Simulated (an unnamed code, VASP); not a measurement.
Two plane-wave programs on Ru

The input POSCAR:

```
Ru
1.0
    2.7058000000      0.0000000000      0.0000000000
   -1.3529000000      2.3432915376      0.0000000000
    0.0000000000      0.0000000000      4.2819000000
Ru
2
Direct
    0.6666666667      0.3333333333      0.7500000000
    0.3333333333      0.6666666667      0.2500000000
```

File INCAR.step1:

```
ALGO = Normal ; EDIFF = 1E-5
ENCUT = 450 ; GGA = PE
GGA_COMPAT = F ; ISIF = 2
ISMEAR = -1 ; KPAR = 8
LASPH = T ; LCHARG = F
LREAL = F ; LWAVE = T
NBANDS = 21 ; NELM = 120
PREC = Accurate ; SIGMA = 0.05
```

File INCAR.step2:

```
AEXX = 0.25 ; ALGO = Normal
EDIFF = 1E-6 ; ENCUT = 450
GGA = PS ; GGA_COMPAT = F
HFSCREEN = 0.207 ; ISIF = 2
ISMEAR = -1 ; ISTART = 1
KPAR = 8 ; LASPH = T
LCHARG = F ; LHFCALC = T
LREAL = F ; LWAVE = F
NBANDS = 21 ; NELM = 120
PREC = Accurate ; PRECFOCK = Normal
SIGMA = 0.05
```

The input KPOINTS:

```
k-points
0
Gamma
  6 6 3
```

The input input.yaml:

```yaml
crystal:
  lattice:
    - [2.7058, 0.0, 0.0]
    - [-1.3529, 2.3432915376, 0.0]
    - [0.0, 0.0, 4.2819]
  atoms:
    - { symbol: Ru, position: [0.6666666667, 0.3333333333, 0.75] }
    - { symbol: Ru, position: [0.3333333333, 0.6666666667, 0.25] }
hamiltonian:
  xc:
    exchange: hjs_pbesol
    correlation: pbesol
    exx: { coeff: 0.25, omega: 0.207 }
  pseudopotentials: { kind: paw }
kpoints:
  mp_grid: { grid: [6, 6, 3] }
  band_path:
    path:
      - [[0.0, 0.0, 0.0], [0.5, 0.0, 0.0], [0.3333333333, 0.3333333333, 0.0], [0.0, 0.0, 0.0], [0.0, 0.0, 0.5], [0.5, 0.0, 0.5], [0.3333333333, 0.3333333333, 0.5], [0.0, 0.0, 0.5]]
      - [[0.5, 0.0, 0.5], [0.5, 0.0, 0.0]]
      - [[0.3333333333, 0.3333333333, 0.0], [0.3333333333, 0.3333333333, 0.5]]
    npoints: 4
scf:
  occupations: { method: fermi_dirac, width: 0.05 }
  n_extra_bands: 6
output:
  forces: true
  stress: true
  eigenvalues: true
  fatbands: false
  write_density: true
  write_potential: true
  elf: true
  volumetric_format: npy
```

Alike in both runs: functional PBEsol-based screened hybrid with a share of 0.25 of exact exchange and HFSCREEN = 0.207; k mesh 6 × 6 × 3; occupations fermi-dirac, width 0.05 eV; no spin polarisation.

```csv
,VASP,unnamed code
version,VASP 6.6.1,unnamed code
potentials or method,"VASP PAW PBE potentials, release 64 (Ru_pv)",unnamed-code PAW
plane-wave cutoff (eV),450,420
valence electrons in the cell,28,32
task,single point,band structure
```

VASP gave:

| Quantity | Value |
| --- | --- |
| gap on the k mesh at the Fermi level (eV) | none |
| pressure (GPa) | -15.0 |
| traceless stress, the component that is largest in VASP (GPa) | -5.12 |

Question: Which values does the unnamed code return?

Answer: gap on the k mesh at the Fermi level (eV): none; pressure (GPa): -15.5; traceless stress, the component that is largest in VASP (GPa): -5.20.

VASP's potentials were made for PBE, not for PBEsol-based screened hybrid. A gap of «none» marks a metal or a gap that the smearing closes. VASP's potentials hold 28 valence electrons a cell and the unnamed code's 32, so a difference there can come from the potentials and not from the codes.

The k mesh is coarse, so the values compare programs but aren't converged.

Time and hardware:

- unnamed code: 186 s of wall time on 2 threads of an Intel Xeon at 2.5 GHz (Skylake/Cascade Lake), started by `dft run input.yaml --threads 2 --pin off --max-ram 5632MiB --backend cpu --events-out ev --progress --plain --runs-dir out`.

Each time is that of a single run on a shared host, so it is rough. A run may also have computed things that aren't shown. The unnamed code was a development build. These times show the scale of the cost.
